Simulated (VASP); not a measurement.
A run of VASP 6.6.1 is set up as follows.

The input POSCAR:

```
MoW2C4
1.0
    2.7840874273      0.0000000000      0.0000000000
   -1.3920437136      2.4110904384      0.0000000000
    0.0000000000      0.0000000000     10.7204315845
Mo W C
1 2 4
Direct
    0.0000000000      0.0000000000      0.0000000000
    0.0000000000      0.0000000000      0.2664255681
    0.0000000000      0.0000000000      0.7335744319
    0.3333333333      0.6666666667      0.5000000000
    0.6666666667      0.3333333333      0.5000000000
    0.3333333333      0.6666666667      0.1362383444
    0.3333333333      0.6666666667      0.8637616556
```

The input INCAR.step1:

```
PREC = Accurate
ENCUT = 660
ISMEAR = 0
SIGMA = 0.1
LREAL = F
LASPH = T
NELM = 120
NBANDS = 38
GGA = PE
ALGO = Normal
EDIFF = 1E-5
LWAVE = T
LCHARG = F
GGA_COMPAT = F
```

The input INCAR.step2:

```
PREC = Accurate
ENCUT = 660
EDIFF = 1E-6
ISMEAR = 0
SIGMA = 0.1
LREAL = F
LASPH = T
NELM = 120
ALGO = Normal
ISIF = 2
LWAVE = F
LCHARG = F
METAGGA = R2SCAN
LMIXTAU = T
NBANDS = 38
ISTART = 1
GGA_COMPAT = F
```

KPOINTS

```
Automatic mesh
0
Gamma
  12 12 4
```

Potentials or basis: VASP PAW PBE potentials, release 64 (Mo_sv, W_sv, C).

Command:

```bash
$ cat potpaw_PBE.64/Mo_sv/POTCAR potpaw_PBE.64/W_sv/POTCAR potpaw_PBE.64/C/POTCAR > POTCAR
$ cp INCAR.step1 INCAR
$ mpirun -np 1 vasp_std > vasp.out
$ cp INCAR.step2 INCAR
$ mpirun -np 1 vasp_std > vasp.out
```

(1) Estimate the largest force.

(2) Estimate the pressure.

(3) What does it give for the band gap on the k mesh?

## Answers

(1) 0.112 eV/Å.

(2) -2.3 GPa.

(3) zero (bands 29 and 30 overlap by 0.88 eV).

Caveat: the PAW data sets were made with another functional, which shifts forces and pressure a little; spin-orbit coupling is left out, which moves the levels of the heavy elements.

The r2SCAN single point behind this (7 atoms in its input) took 18 min (wall time) on one MPI rank of virtual AMD Turin. The host was shared, so the time is rough.
